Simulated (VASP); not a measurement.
Here is a VASP 6.6.1 calculation.

INCAR

```
  ALGO = Normal
  EDIFF = 1E-6
  ENCUT = 600
  GGA = PE
  GGA_COMPAT = F
  ISIF = 2
  ISMEAR = 0
  LASPH = T
  LCHARG = F
  LREAL = F
  LWAVE = F
  NBANDS = 28
  NELM = 120
  PREC = Accurate
  SIGMA = 0.15
```

Contents of KPOINTS:

```
k-points
0
Gamma
  4 4 4
```

File POSCAR:

```
InBiO2
1.0
   -1.7812472543      3.2536035145      3.7664543331
    1.7812472543     -3.2536035145      3.7664543331
    1.7812472543      3.2536035145     -3.7664543331
In Bi O
1 1 2
Direct
    0.4171596641      0.4171596641      0.0000000000
    0.0275746433      0.0275746433      0.0000000000
    0.8378559349      0.5746328213      0.2632231136
    0.3114097077      0.5746328213      0.7367768864
```

Potentials or basis: VASP PAW PBE potentials, release 64 (In_d, Bi_d, O).

Launch:

```sh
$ cat potpaw_PBE.64/In_d/POTCAR potpaw_PBE.64/Bi_d/POTCAR potpaw_PBE.64/O/POTCAR > POTCAR
$ mpirun -np 1 vasp_std > vasp.out
```

Q: Predict the largest force.

A: 0.043 eV/Å.

Q: What does it give for the pressure?

A: 0.4 GPa.

Q: Estimate the band gap on the k mesh.

A: 0.12 eV (least direct gap 0.68 eV).

Stress tensor (GPa, compression positive):
```
0.34 0.00 0.00
0.00 0.25 0.00
0.00 0.00 0.69
```

Caveat: the k points lie up to 0.49 Å⁻¹ apart; spin-orbit coupling is left out, which moves the levels of the heavy elements. A k mesh can miss the band edges.

Timing: the PBE single point behind this (4 atoms in its input) needed 81 s of wall time on one MPI rank of Intel Xeon 8481C. The host was shared, so the time is rough.
